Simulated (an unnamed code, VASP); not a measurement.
# One calculation of Li2TlB, two programs

```
CELL_PARAMETERS angstrom
3.71990 0.00000 0.00000
0.00000 3.71990 0.00000
0.00000 0.00000 5.16040
ATOMIC_POSITIONS crystal
Li 0.00000 0.00000 0.00000
Li 0.50000 0.50000 0.50000
Tl 0.50000 0.50000 0.00000
B 0.00000 0.00000 0.50000
```

Alike in both runs: functional PBE; k mesh 12 × 12 × 10; occupations gaussian, width 0.1 eV; no spin polarisation.

The unnamed code relaxed the structure, and its values are those at the end. VASP's run is a single point on that final structure, the one shown.

|  | VASP | unnamed code |
| --- | --- | --- |
| version | VASP 6.6.1 | unnamed code |
| potentials or method | VASP PAW PBE potentials, release 64 (Li_sv, Tl_d, B) | scalar-relativistic, plane waves, PAW |
| plane-wave cutoff (eV) | 1000 | 420 |
| valence electrons in the cell | 22 | 22 |

```tsv
	VASP	unnamed code	unnamed code less VASP
gap on the k mesh at the Fermi level (eV)	none	none	-
pressure (GPa)	0.0	0.0	+0.04
```

A gap of «none» marks a metal or a gap that the smearing closes. With one functional, cell and mesh, what is left measures potentials, basis and numerics.

Neither program's run includes spin-orbit coupling.

Cost of the runs:

- unnamed code: 16 s of wall time on 1 thread of an Intel Xeon 6975P-C (Granite Rapids), started by `dft run input.yaml --threads 1 --pin off --max-ram 2048MiB --backend cpu --events-out ev --progress --plain --runs-dir out`.

Each time is that of a single run on a shared host, so it is rough. The unnamed code's time covers its whole relaxation, of 3 steps. The unnamed code was a development build. These times show the scale of the cost.
